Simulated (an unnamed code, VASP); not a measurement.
One calculation of Pd, two programs

INCAR

```
SYSTEM = Pd
  PREC = Accurate
  ENCUT = 500
  EDIFF = 1E-6
  ISMEAR = 0
  SIGMA = 0.1
  LREAL = .False.
  LASPH = .True.
  NELM = 120
  ALGO = Normal
  ISIF = 2
  LWAVE = .False.
  LCHARG = .True.
  GGA = PS
  LELF = .True.
  LVHAR = .True.
  NBANDS = 11
  GGA_COMPAT = .False.
```

The input KPOINTS:

```
regular mesh
0
Gamma
  9 9 9
  0 0 0
```

File POSCAR:

```
Pd
1.0
    1.4785467332      0.8536393545      1.9092904814
   -1.4785467332      0.8536393545      1.9092904814
    0.0000000000     -1.7072787089      1.9092904814
Pd
1
Direct
    0.0000000000      0.0000000000      0.0000000000
```

Input for the unnamed code:

```yaml
crystal:
  lattice:
    - [1.4785467332, 0.8536393545, 1.9092904814]
    - [-1.4785467332, 0.8536393545, 1.9092904814]
    - [0.0, -1.7072787089, 1.9092904814]
  atoms:
    - { symbol: Pd, position: [0.0, 0.0, 0.0] }
basis:
  ecutwfc: 420
kpoints:
  mp_grid: { grid: [9, 9, 9] }
hamiltonian:
  xc: pbesol
scf:
  occupations: { method: gaussian, width: 0.1 }
  lower_state_search: "off"
output:
  forces: true
  stress: true
  eigenvalues: true
```

Alike in both runs: task single point; functional PBEsol; k mesh 9 × 9 × 9; occupations gaussian, width 0.1 eV; no spin polarisation.

|  | VASP | unnamed code |
| --- | --- | --- |
| version | VASP 6.6.1 | unnamed code |
| potentials or method | VASP PAW PBE potentials, release 64 (Pd), cutoff 500 eV | scalar-relativistic, plane waves, PAW |
| valence electrons in the cell | 10 | 18 |

VASP gave:

```
gap on the k mesh at the Fermi level (eV)                     : none
pressure (GPa)                                                : 10.3
traceless stress, the component that is largest in VASP (GPa) : 21.08
```

**Question.** What did the unnamed code give for the same quantities?

**Answer.** gap on the k mesh at the Fermi level (eV): none; pressure (GPa): 10.9; traceless stress, the component that is largest in VASP (GPa): 21.33.

VASP's potentials were made for PBE, not for PBEsol. A gap of «none» marks a metal or a gap that the smearing closes. VASP's potentials hold 10 valence electrons a cell and the unnamed code's 18, so a difference there can come from the potentials and not from the codes.
